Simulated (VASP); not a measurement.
Set up this calculation in VASP 6.6.1, as the native input.

```
Task                   : single point
Functional             : PBE
Potentials or basis    : VASP PAW PBE potentials, release 64 (Zr_sv, Se)
Cutoff                 : 520 eV
k mesh                 : 6 × 6 × 6
Occupations            : gaussian, width 0.1 eV
Spin                   : no spin polarisation
Dipole correction      : no
Further INCAR settings : ALGO = Normal; EDIFF = 1e-06; NBANDS = 22
```

The structure of Zr2Se lies in POSCAR:

```
Zr2Se
1.0
   -1.6764049668      1.6764049668      5.5948713542
    1.6764049668     -1.6764049668      5.5948713542
    1.6764049668      1.6764049668     -5.5948713542
Zr Se
2 1
Direct
    0.6477360740      0.6477360740      0.0000000000
    0.3522639260      0.3522639260      0.0000000000
    0.0000000000      0.0000000000      0.0000000000
```

The input as run:

INCAR

```
PREC = Accurate ; ENCUT = 520
EDIFF = 1E-6 ; ISMEAR = 0
SIGMA = 0.1 ; LREAL = F
LASPH = T ; NELM = 60
ALGO = Normal ; ISIF = 2
LWAVE = F ; LCHARG = F
GGA = PE ; NBANDS = 22
```

KPOINTS

```
Automatic mesh
0
Gamma
  6 6 6
```

Potentials or basis: VASP PAW PBE potentials, release 64 (Zr_sv, Se).

The run is started by

```console
$ cat potpaw_PBE.64/Zr_sv/POTCAR potpaw_PBE.64/Se/POTCAR > POTCAR
$ mpirun -np 1 vasp_std > vasp.out
```

It gave:

```yaml
Pressure: 0.2 GPa
Largest_force: 0.026 eV/Å
Band_gap_on_the_k_mesh: zero (band 15 reaches 9.61 eV, above the bottom of band 16 at 8.76 eV)
```

Caveat: the k points lie up to 0.44 Å⁻¹ apart.

Run time: 78 s on 1 thread of Intel(R) Xeon(R) Platinum 8375C CPU @ 2.90GHz (Ice Lake), on a shared host, peak memory 0.3 GiB.
